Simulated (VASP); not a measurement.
Here is a VASP 6.6.1 calculation.

File POSCAR:

```
PdSeO
1.0
    3.4466831458      0.0000000000      0.0000000000
   -1.7233415729      2.9263874148      0.0000000000
    0.0000000000      0.0000000000     29.3526821848
Pd O Se
1 1 1
Direct
    0.0008387207      0.0016774414      0.3115561734
    0.3347625498      0.6695250997      0.3426986104
    0.6643987295      0.3287974590      0.2655930117
```

INCAR.step1

```
  PREC = Accurate
  ENCUT = 520
  ISMEAR = 0
  SIGMA = 0.01
  LREAL = False
  LASPH = True
  NELM = 80
  LDIPOL = True
  IDIPOL = 3
  DIPOL = 0.5 0.5 0.307
  NBANDS = 18
  GGA = PE
  ALGO = Normal
  EDIFF = 1E-4
  LWAVE = True
  LCHARG = False
```

INCAR.step2

```
  PREC = Accurate
  ENCUT = 520
  EDIFF = 1E-6
  ISMEAR = 0
  SIGMA = 0.01
  LREAL = False
  LASPH = True
  NELM = 80
  ALGO = Normal
  ISIF = 2
  LWAVE = False
  LCHARG = True
  LDIPOL = True
  IDIPOL = 3
  DIPOL = 0.5 0.5 0.307
  METAGGA = R2SCAN
  LMIXTAU = True
  LELF = True
  LVHAR = True
  LVACPOTAV = True
  NBANDS = 18
  ISTART = 1
```

File KPOINTS:

```
regular mesh
0
Gamma
  12 12 1
```

Potentials or basis: VASP PAW PBE potentials, release 64 (Pd, O, Se).

The run is started by

```sh
$ cat potpaw_PBE.64/Pd/POTCAR potpaw_PBE.64/O/POTCAR potpaw_PBE.64/Se/POTCAR > POTCAR
$ cp INCAR.step1 INCAR
$ mpirun -np 1 vasp_std > vasp.out
$ cp INCAR.step2 INCAR
$ mpirun -np 1 vasp_std > vasp.out
```

Task: What does it give for the largest force?

Result: 0.032 eV/Å.

Task: Estimate the band gap on the k mesh.

Result: 0.54 eV (least direct gap 1.16 eV).

Forces on the atoms (eV/Å):
```
Pd   0.000  0.000  0.015
O    0.000  0.001  0.017
Se   0.000 -0.001 -0.032
```

Caveat: the cell differs from its parent crystal (uniaxial x strain +2.0%); the PAW data sets were made with another functional, which shifts forces and pressure a little.

Time and hardware: the r2SCAN single point behind this (3 atoms in its input) took 14 min (wall time) on one MPI rank of Intel Xeon 6975P-C (Granite Rapids). The host was shared with other jobs, which can slow a run.
